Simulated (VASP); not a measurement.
# GdO: relaxation of cell and atoms with PBE

GdO:

```
Gd O
1.0
     3.27503    0.00000    0.00000
    -1.63752    2.83626    0.00000
     0.00000    0.00000    3.18839
Gd O
1 1
Direct
  0.66667 0.33333 0.50000
  0.00000 0.00000 0.00000
```

```yaml
Program: VASP 6.6.1
Task: relaxation of cell and atoms
Functional: PBE
Potentials_or_basis: VASP PAW PBE potentials, release 64 (Gd, O)
Cutoff: 600 eV
k_mesh: 6 × 6 × 6
Occupations: gaussian, width 0.1 eV
Spin: collinear spin, ferromagnetic start
Starting_moments: "[7.0, 0.0] μB"
Dipole_correction: no
Further_INCAR_settings: ALGO = Normal; EDIFF = 1e-07; IBRION = 2; EDIFFG = -0.04; NSW = 90; ISIF = 3
```

```yaml
Relaxed_volume: 15.37 Å³/atom
Relaxed_cell: a = 3.332 Å, b = 3.332 Å, c = 3.198 Å, α = 90.00°, β = 90.00°, γ = 120.00°
Space_group_after_relaxing_to_0.05_Å: P-6m2 (No. 187)
Energy_gained_by_relaxing: 8.9 meV/atom
Ionic_steps: 4
Pressure_after_relaxing: -0.1 GPa
Net_moment: 7.57 μB per cell
Site_moments: Gd +6.99; O -0.02 μB
Valence_electrons_inside_the_program's_atomic_spheres: Gd 15.30; O 4.97
```

Stress tensor (GPa, compression positive):
```
-0.02  0.00  0.00
 0.00 -0.02  0.00
 0.00  0.00 -0.12
```

Step by step:
| step | energy change (eV) | largest force (eV/Å) | pressure (GPa) | volume (Å³) |
| --- | --- | --- | --- | --- |
| 1 | 0.0000 | 0.0000 | 4.45 | 29.62 |
| 2 | -0.0128 | 0.0000 | -2.32 | 31.41 |
| 3 | -0.0172 | 0.0000 | -0.18 | 30.79 |
| 4 | -0.0178 | 0.0000 | -0.05 | 30.75 |

Final structure:
```
Gd O
1.0
     3.33201    0.00000    0.00000
    -1.66601    2.88561    0.00000
     0.00000    0.00000    3.19772
Gd O
1 1
Direct
  0.66667 0.33333 0.50000
  0.00000 0.00000 0.00000
```

Levels at points of the mesh, in eV from the Fermi level:
Spin up:
```tsv
k point	band 12	band 13	band 14	band 15	band 16	band 17	band 18	band 19	band 20
(0.00, 0.00, 0.00)	-4.73	-4.45	-4.45	-3.61	-2.48	-0.27	2.92	2.92	5.57
(0.50, 0.00, 0.00)	-4.77	-4.76	-4.36	-3.75	-1.82	2.55	4.63	4.68	5.57
(0.00, 0.00, 0.50)	-4.77	-4.73	-3.90	-3.90	1.21	1.37	1.37	3.65	3.65
(0.50, 0.00, 0.50)	-4.77	-4.74	-4.71	-4.70	0.11	2.21	5.43	6.35	7.18
```
Spin down:
```csv
k point,band 5,band 6,band 7,band 8,band 9,band 10,band 11,band 12
"(0.00, 0.00, 0.00)",-19.59,-4.69,-4.69,-4.10,-0.91,-0.23,0.48,0.48
"(0.50, 0.00, 0.00)",-18.07,-6.25,-5.04,-4.31,-0.43,0.32,0.37,0.55
"(0.00, 0.00, 0.50)",-17.51,-6.68,-4.68,-4.68,0.09,0.27,0.65,0.65
"(0.50, 0.00, 0.50)",-19.07,-5.64,-5.34,-5.34,0.32,0.43,0.44,0.48
```

It took 9.5 min on 1 thread of AMD EPYC 7R13, with other jobs on the host, peak memory 0.18 GiB.

Caveat: the k points lie up to 0.36 Å⁻¹ apart in the final cell; spin-orbit coupling is left out, which moves the levels of the heavy elements; a cell with one magnetic atom can't hold antiferromagnetic order, which such compounds often take; without U or exact exchange the f levels are misplaced, which can close gaps and shift moments and volumes. The state reached can hang on the start; a lower one may exist.
